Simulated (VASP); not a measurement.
Runs of VASP 6.6.1 on PbF2. The structure is that of space group I4/mmm (No. 139), or close to it. The cells are those of the table. 

```csv
cell,gap on the mesh (eV),pressure (GPa)
"a = 4.170, b = 4.170, c = 4.263 Å, angles 59.3, 59.3, 61.5°, 3 atoms",(b),0.6
"a = 4.233, b = 4.233, c = 4.326 Å, angles 59.3, 59.3, 61.5°, 3 atoms",4.26,(a)
"a = 4.263, b = 4.263, c = 4.326 Å, angles 59.5, 59.5, 61.0°, 3 atoms",4.31,-3.2
"a = 4.202, b = 4.202, c = 4.326 Å, angles 59.0, 59.0, 62.0°, 3 atoms",4.21,-1.5
"a = 4.200, b = 4.200, c = 4.263 Å, angles 59.5, 59.5, 61.0°, 3 atoms",4.31,-0.4
```

Alike in all rows: task single point; level PBE+D3(BJ); potentials or basis VASP PAW PBE potentials, release 64 (Pb_d, F); no spin polarisation; k mesh 8 × 8 × 8; cutoff (eV) 520; smearing gaussian 0.05 eV.

Task: Fill in the values left out.

Result: (a) -2.4; (b) 4.25.

Caveats: spin-orbit coupling is left out, which moves the levels of the heavy elements; the cell stands under tension (at least some runs).

A k mesh can miss the band edges, and the runs leave out spin-orbit coupling on Pb.

Timing: 5 timed runs behind this (PBE+D3(BJ) single point; inputs of 3 atoms) took 20 to 23 s of wall time each (median 21 s), on one MPI rank of Intel Xeon 6975P-C (Granite Rapids). Launch command: `mpirun -np 1 vasp_std > vasp.out`. The hosts were shared with other jobs, which can slow a run.
